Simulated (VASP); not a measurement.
# TaNbSb3 (Pm-3m) in VASP: a series of runs

TaNbSb3 is run at these levels: PBE+D3(BJ); tasks: single point.

All numbers are computed with VASP 6.6.1; they aren't measurements. Logs are shortened: lines on timing, memory, paths and dates and some standing lists are left out, and cuts for length are marked.

### 1 The cell of the first run

Symmetry: Pm-3m, No. 221, cubic system. The conventional cell has a = 5.235 Å, b = 5.235 Å, c = 5.235 Å, α = 90.00°, β = 90.00°, γ = 90.00°. Within 3.5 Å of Ta (site symmetry m-3m) lie 6 Sb at 2.62 Å. Within 4.9 Å of Nb (site symmetry m-3m) lie 12 Sb at 3.70 Å and 8 Ta at 4.53 Å. Sb (site symmetry 4/mmm) has 2 Ta at 2.62 Å within 3.5 Å.

### 2 Single point, PBE+D3(BJ)

INCAR reads:

```
PREC = Accurate
ENCUT = 500
EDIFF = 1E-6
ISMEAR = 0
SIGMA = 0.1
LREAL = F
LASPH = T
NELM = 120
ALGO = Normal
ISIF = 2
LWAVE = F
LCHARG = F
GGA = PE
IVDW = 12
NBANDS = 28
GGA_COMPAT = F
```

KPOINTS reads:

```
regular mesh
0
Gamma
  8 8 8
```

POSCAR reads:

```
TaNbSb3
1.0
    5.2347394625      0.0000000000      0.0000000000
    0.0000000000      5.2347394625      0.0000000000
    0.0000000000      0.0000000000      5.2347394625
Ta Nb Sb
1 1 3
Direct
    0.5000000000      0.5000000000      0.5000000000
    0.0000000000      0.0000000000      0.0000000000
    0.0000000000      0.5000000000      0.5000000000
    0.5000000000      0.0000000000      0.5000000000
    0.5000000000      0.5000000000      0.0000000000
```

Potentials or basis: VASP PAW PBE potentials, release 64 (Ta_pv, Nb_sv, Sb).

Run with:

```
$ cat potpaw_PBE.64/Ta_pv/POTCAR potpaw_PBE.64/Nb_sv/POTCAR potpaw_PBE.64/Sb/POTCAR > POTCAR
$ mpirun -np 1 vasp_std > vasp.out
```

OUTCAR:

```text
PREC = Accurate
   ENCUT = 500
   EDIFF = 1E-6
   ISMEAR = 0
   LREAL = F
   LASPH = T
   NELM = 120
   ISIF = 2
   GGA = PE
   IVDW = 12
 IVDW          = 12

 ion  position               nearest neighbor table
   1  0.500  0.500  0.500-   3 2.62   4 2.62   5 2.62   5 2.62   4 2.62   3 2.62
   2  0.000  0.000  0.000-
   3  0.000  0.500  0.500-   1 2.62   1 2.62   5 3.70   5 3.70   4 3.70   4 3.70   4 3.70   5 3.70
                             5 3.70   4 3.70
   4  0.500  0.000  0.500-   1 2.62   1 2.62   5 3.70   5 3.70   3 3.70   3 3.70   5 3.70   5 3.70
                             3 3.70   3 3.70
   5  0.500  0.500  0.000-   1 2.62   1 2.62   4 3.70   3 3.70   3 3.70   4 3.70   4 3.70   4 3.70
                             3 3.70   3 3.70

  LATTYP: Found a simple cubic cell.
 ALAT       =     5.2347394625

  Lattice vectors:

 A1 = (   5.2347394625,   0.0000000000,   0.0000000000)
 A2 = (   0.0000000000,   5.2347394625,   0.0000000000)
 A3 = (   0.0000000000,   0.0000000000,   5.2347394625)

Analysis of symmetry for initial positions (statically):
=====================================================================
 Subroutine PRICEL returns:
 Original cell was already a primitive cell.

 Routine SETGRP: Setting up the symmetry group for a
 simple cubic supercell.

 Subroutine GETGRP returns: Found 48 space group operations
 (whereof 48 operations were pure point group operations)
 out of a pool of 48 trial point group operations.

The static configuration has the point symmetry O_h .

Analysis of symmetry for dynamics (positions and initial velocities):
=====================================================================
 Subroutine PRICEL returns:
 Original cell was already a primitive cell.

 Routine SETGRP: Setting up the symmetry group for a
 simple cubic supercell.

 Subroutine GETGRP returns: Found 48 space group operations
 (whereof 48 operations were pure point group operations)
 out of a pool of 48 trial point group operations.

The dynamic configuration has the point symmetry O_h .

 Subroutine INISYM returns: Found 48 space group operations
 (whereof 48 operations are pure point group operations),
 and found     1 'primitive' translations

----------------------------------------------------------------------------------------

                                     Primitive cell

  volume of cell :     143.4449

  direct lattice vectors                    reciprocal lattice vectors
     5.234739463  0.000000000  0.000000000     0.191031475  0.000000000  0.000000000
     0.000000000  5.234739463  0.000000000     0.000000000  0.191031475  0.000000000
     0.000000000  0.000000000  5.234739463     0.000000000  0.000000000  0.191031475

  length of vectors
     5.234739463  5.234739463  5.234739463     0.191031475  0.191031475  0.191031475

  position of ions in fractional coordinates (direct lattice)
     0.500000000  0.500000000  0.500000000
     0.000000000  0.000000000  0.000000000
     0.000000000  0.500000000  0.500000000
     0.500000000  0.000000000  0.500000000
     0.500000000  0.500000000  0.000000000

  ion indices of the primitive-cell ions
   primitive index   ion index
                 1           1
                 2           2
                 3           3
                 4           4
                 5           5

----------------------------------------------------------------------------------------

 KPOINTS: regular mesh

Automatic generation of k-mesh.
 Grid dimensions read from file:
 generate k-points for:    8    8    8

 Generating k-lattice:

  Cartesian coordinates                     Fractional coordinates (reciprocal lattice)
     0.023878934  0.000000000  0.000000000     0.125000000  0.000000000  0.000000000
     0.000000000  0.023878934  0.000000000     0.000000000  0.125000000  0.000000000
     0.000000000  0.000000000  0.023878934     0.000000000  0.000000000  0.125000000

  Length of vectors
     0.023878934  0.023878934  0.023878934

  Shift w.r.t. Gamma in fractional coordinates (k-lattice)
     0.000000000  0.000000000  0.000000000

 Subroutine IBZKPT returns following result:
 ===========================================

 Found     35 irreducible k-points:

 Following reciprocal coordinates:
            Coordinates               Weight
  0.000000  0.000000  0.000000      1.000000
  0.125000  0.000000  0.000000      6.000000
  0.250000  0.000000  0.000000      6.000000
  0.375000  0.000000  0.000000      6.000000
  0.500000  0.000000  0.000000      3.000000
  0.125000  0.125000  0.000000     12.000000
[... 16 lines left out ...]
  0.375000  0.375000  0.125000     24.000000
  0.500000  0.375000  0.125000     24.000000
 [... further k-points ...]
   k-points           NKPTS =     35   k-points in BZ     NKDIM =     35   number of bands    NBANDS=     28
   number of dos      NEDOS =    301   number of ions     NIONS =      5
   total plane-waves  NPLWV =  64000
   dimension x,y,z NGX =    40 NGY =   40 NGZ =   40
   dimension x,y,z NGXF=    80 NGYF=   80 NGZF=   80
   ions per type =               1   1   3
   NGX,Y,Z   is equivalent  to a cutoff of  12.70, 12.70, 12.70 a.u.
   NGXF,Y,Z  is equivalent  to a cutoff of  25.41, 25.41, 25.41 a.u.
 SYSTEM =  unknown system
   PREC   = accura    normal or accurate (medium, high low for compatibility)
   ISTART =      0    job   : 0-new  1-cont  2-samecut
   ICHARG =      2    charge: 1-file 2-atom 10-const
   ISPIN  =      1    spin polarized calculation?
   LNONCOLLINEAR =      F non collinear calculations
   LSORBIT =      F    spin-orbit coupling
   LASPH  =      T    aspherical Exc in radial PAW
   ENCUT  =  500.0 eV  36.75 Ry    6.06 a.u.   9.54  9.54  9.54*2*pi/ulx,y,z
   NELM   =    120;   NELMIN=  2; NELMDL= -5     # of ELM steps
   EDIFF  = 0.1E-05   stopping-criterion for ELM
   LREAL  =      F    real-space projection
   EDIFFG = 0.1E-04   stopping-criterion for IOM
   NSW    =      0    number of steps for IOM
   IBRION =     -1    ionic relax: 0-MD 1-quasi-New 2-CG
   NFREE  =      0    steps in history (QN), initial steepest desc. (CG)
   ISIF   =      2    stress and relaxation
   ISYM   =      2    0-nonsym 1-usesym 2-fastsym
   POTIM  = 0.5000    time-step for ionic-motion
   TEBEG  =    0.0;   TEEND  =   0.0 temperature during run
   PSTRESS=    0.0 pullay stress
   NELECT =      39.0000    total number of electrons
   NUPDOWN=      -1.0000    fix difference up-down
   EMIN   =  10.00;   EMAX   =-10.00  energy-range for DOS
   EFERMI =   0.00;   METHOD = LEGACY
   ISMEAR =     0;   SIGMA  =   0.10  broadening in eV -4-tet -1-fermi 0-gaus
   EFERMI_NEDOS =   21; number of points for ismear=-14 and -15
   IALGO  =     38    algorithm
   IMIX   =      4    mixing-type and parameters
     AMIX     =   0.40;   BMIX     =  1.00
     AMIX_MAG =   1.60;   BMIX_MAG =  1.00
  volume/ion in A,a.u.               =      28.69       193.60
  Fermi-wavevector in a.u.,A,eV,Ry     =   1.060558  2.004165 15.303620  1.124784
  Thomas-Fermi vector in A             =   2.195944
   LORBIT       =      0    0 simple, 1 ext, 2 COOP (PROOUT), +10 PAW based schemes
   GGA     = PE    functional components
   LHFCALC =     F    Hartree Fock is set to
   AEXX    =    0.0000 exact exchange contribution
   IVDW    =    12    specifies the selected vdW correction
   LEPSILON=     F    determine dielectric tensor
   LRPA    =     F    only Hartree local field effects (RPA)
 non-spin polarized calculation
 Gauss-broadening in eV      SIGMA  =   0.10
  energy-cutoff  :      500.00
  volume of cell :      143.44
 maximum number of plane-waves:      3743
 NGX is ok and might be reduce to    40

 number of electron      39.0000005 magnetization

 Free energy of the ion-electron system (eV)
  ---------------------------------------------------
  ext. energy  EPLUGINS =         0.00000000
  ---------------------------------------------------
  free energy    TOTEN  =       -28.30010468 eV

  energy without entropy =      -28.23396091  energy(sigma->0) =      -28.26703280

 E-fermi :   6.4554     XC(G=0):  -9.8759

 val. band max:        6.4490337793   @ k =   0.3750   0.3750   0.1250
 cond. band min:       6.4683535659   @ k =   0.3750   0.2500   0.1250
 fundamental gap:      0.0193197866
 Fermi energy:         6.4553784234

 k-point     1 :       0.0000    0.0000    0.0000
  band No.  band energies     occupation
      1     -49.3184      2.00000
      2     -28.3478      2.00000
      3     -28.3478      2.00000
      4     -28.3478      2.00000
      5     -25.3431      2.00000
      6     -25.3431      2.00000
[... 20 lines left out ...]
     27       7.6992      0.00000
     28       7.6992      0.00000

 k-point     2 :       0.1250    0.0000    0.0000
  band No.  band energies     occupation
      1     -49.3184      2.00000
      2     -28.3477      2.00000
      3     -28.3477      2.00000
      4     -28.3463      2.00000
      5     -25.3432      2.00000
      6     -25.3431      2.00000
[... 20 lines left out ...]
     27       7.8661      0.00000
     28       7.8661      0.00000

 k-point     3 :       0.2500    0.0000    0.0000
  band No.  band energies     occupation
      1     -49.3184      2.00000
      2     -28.3474      2.00000
      3     -28.3474      2.00000
      4     -28.3428      2.00000
      5     -25.3435      2.00000
      6     -25.3431      2.00000
[... 20 lines left out ...]
     27       8.2368      0.00000
     28       8.2368      0.00000

 k-point     4 :       0.3750    0.0000    0.0000
  band No.  band energies     occupation
      1     -49.3184      2.00000
      2     -28.3471      2.00000
      3     -28.3471      2.00000
      4     -28.3392      2.00000
      5     -25.3437      2.00000
      6     -25.3430      2.00000
[... 20 lines left out ...]
     27       8.6087      0.00000
     28       8.6100      0.00000

 k-point     5 :       0.5000    0.0000    0.0000
  band No.  band energies     occupation
      1     -49.3184      2.00000
      2     -28.3470      2.00000
      3     -28.3470      2.00000
      4     -28.3377      2.00000
      5     -25.3438      2.00000
      6     -25.3430      2.00000
[... 20 lines left out ...]
     27       8.7656      0.00000
     28       8.7974      0.00000

 k-point     6 :       0.1250    0.1250    0.0000
  band No.  band energies     occupation
      1     -49.3184      2.00000
      2     -28.3475      2.00000
      3     -28.3462      2.00000
      4     -28.3462      2.00000
      5     -25.3432      2.00000
      6     -25.3432      2.00000
[... 463 lines left out ...]
      5     -25.3437      2.00000
      6     -25.3434      2.00000
[... 20 lines left out ...]
     27       8.7009      0.00000
     28       9.6962      0.00000

 k-point    22 :       0.5000    0.2500    0.1250
  band No.  band energies     occupation
      1     -49.3184      2.00000
      2     -28.3452      2.00000
      3     -28.3419      2.00000
      4     -28.3373      2.00000
      5     -25.3438      2.00000
      6     -25.3434      2.00000
[... 20 lines left out ...]
     27       8.7003      0.00000
     28       9.8264      0.00000

 k-point    23 :       0.3750    0.3750    0.1250
  band No.  band energies     occupation
      1     -49.3184      2.00000
      2     -28.3450      2.00000
      3     -28.3385      2.00000
      4     -28.3385      2.00000
      5     -25.3437      2.00000
      6     -25.3437      2.00000
[... 20 lines left out ...]
     27       9.1231      0.00000
     28       9.5314      0.00000

 k-point    24 :       0.5000    0.3750    0.1250
  band No.  band energies     occupation
      1     -49.3184      2.00000
      2     -28.3449      2.00000
      3     -28.3383      2.00000
      4     -28.3370      2.00000
      5     -25.3438      2.00000
      6     -25.3437      2.00000
[... 20 lines left out ...]
     27       9.0835      0.00000
     28       9.6149      0.00000

 [... further k-points ...]

------------------------ aborting loop because EDIFF is reached ----------------------------------------

 Edisp (eV)   -2.35295

 E8    (eV) :    -1.1297

  FORCE on cell =-STRESS in cart. coord.  units (eV):
  Direction    XX          YY          ZZ          XY          YZ          ZX
  --------------------------------------------------------------------------------------
  -------------------------------------------------------------------------------------
  Total      -0.36697    -0.36697    -0.36697     0.00000     0.00000     0.00000
  in kB      -4.09884    -4.09884    -4.09884     0.00000     0.00000     0.00000
  external pressure =       -4.10 kB  Pullay stress =        0.00 kB

 VOLUME and BASIS-vectors are now :
 -----------------------------------------------------------------------------
  energy-cutoff  :      500.00
  volume of cell :      143.44
      direct lattice vectors                 reciprocal lattice vectors
     5.234739463  0.000000000  0.000000000     0.191031475  0.000000000  0.000000000
     0.000000000  5.234739463  0.000000000     0.000000000  0.191031475  0.000000000
     0.000000000  0.000000000  5.234739463     0.000000000  0.000000000  0.191031475

 POSITION                                       TOTAL-FORCE (eV/Angst)
 -----------------------------------------------------------------------------------
      2.61737      2.61737      2.61737         0.000000      0.000000      0.000000
      0.00000      0.00000      0.00000         0.000000      0.000000      0.000000
      0.00000      2.61737      2.61737         0.000000      0.000000      0.000000
      2.61737      0.00000      2.61737         0.000000      0.000000      0.000000
      2.61737      2.61737      0.00000         0.000000      0.000000      0.000000
 -----------------------------------------------------------------------------------
    total drift:                               -0.000000      0.000000     -0.000000

  FREE ENERGIE OF THE ION-ELECTRON SYSTEM (eV)
  ---------------------------------------------------
  free  energy   TOTEN  =       -30.6530516047 eV

  energy  without entropy=      -30.5869078277  energy(sigma->0) =      -30.61997972
```

Wall time 2.8 min (1 thread of Intel Xeon (Emerald Rapids), shared host); peak memory 0.34 GiB.

What came out:

```yaml
Free_energy: -30.6531 eV
Pressure: -0.4 GPa
Band_gap_on_the_k_mesh: zero (an odd number of electrons rules out a gap without spin polarisation)
Dispersion_energy_per_atom: -0.471 eV
```

Caveat: three body term missing; spin-orbit coupling is left out, which moves the levels of the heavy elements; an odd number of electrons without spin polarisation forces a metal; a magnetic or distorted state may lie lower.

### 3 Single point, PBE+D3(BJ)

This run uses another cell than the first one, of 29.38 Å³/atom.

INCAR reads:

```
PREC = Accurate ; ENCUT = 500
EDIFF = 1E-6 ; ISMEAR = 0
SIGMA = 0.1 ; LREAL = F
LASPH = T ; NELM = 120
ALGO = Normal ; ISIF = 2
LWAVE = F ; LCHARG = F
GGA = PE ; IVDW = 12
NBANDS = 28 ; GGA_COMPAT = F
```

KPOINTS reads:

```
Automatic mesh
0
Gamma
  8 8 8
```

Edit POSCAR of step 2 so:

```diff
@@ -2,5 +2,5 @@
 1.0
-    5.2347394625      0.0000000000      0.0000000000
-    0.0000000000      5.2347394625      0.0000000000
-    0.0000000000      0.0000000000      5.2347394625
+    5.2762149651      0.0000000000      0.0000000000
+    0.0000000000      5.2762149651      0.0000000000
+    0.0000000000      0.0000000000      5.2762149651
 Ta Nb Sb
```

Potentials or basis: VASP PAW PBE potentials, release 64 (Ta_pv, Nb_sv, Sb).

Run with:

```
$ cat potpaw_PBE.64/Ta_pv/POTCAR potpaw_PBE.64/Nb_sv/POTCAR potpaw_PBE.64/Sb/POTCAR > POTCAR
$ mpirun -np 1 vasp_std > vasp.out
```

It took 2.8 min on 1 thread of Intel Xeon (Emerald Rapids), shared host; peak memory 0.34 GiB.

Results (log left out):

| Quantity | Value |
| --- | --- |
| Free energy | -30.6287 eV |
| Pressure | -1.8 GPa |
| Band gap on the k mesh | zero (an odd number of electrons rules out a gap without spin polarisation) |
| Dispersion energy per atom | -0.460 eV |

Levels at points of the mesh, in eV from the Fermi level:
| k point | band 16 | band 17 | band 18 | band 19 | band 20 | band 21 | band 22 | band 23 |
| --- | --- | --- | --- | --- | --- | --- | --- | --- |
| (0.00, 0.00, 0.00) | -0.92 | -0.40 | -0.37 | -0.37 | -0.10 | -0.10 | -0.10 | 0.34 |
| (0.50, 0.00, 0.00) | -2.41 | -1.98 | -0.58 | -0.11 | 0.00 | 0.00 | 0.13 | 1.60 |
| (0.50, 0.50, 0.00) | -1.73 | -1.42 | -1.42 | -0.08 | -0.06 | 0.14 | 0.45 | 0.45 |
| (0.50, 0.50, 0.50) | -3.30 | -0.61 | 0.19 | 0.19 | 0.24 | 0.24 | 0.24 | 1.58 |

Caveat: three body term missing; spin-orbit coupling is left out, which moves the levels of the heavy elements; an odd number of electrons without spin polarisation forces a metal; a magnetic or distorted state may lie lower.
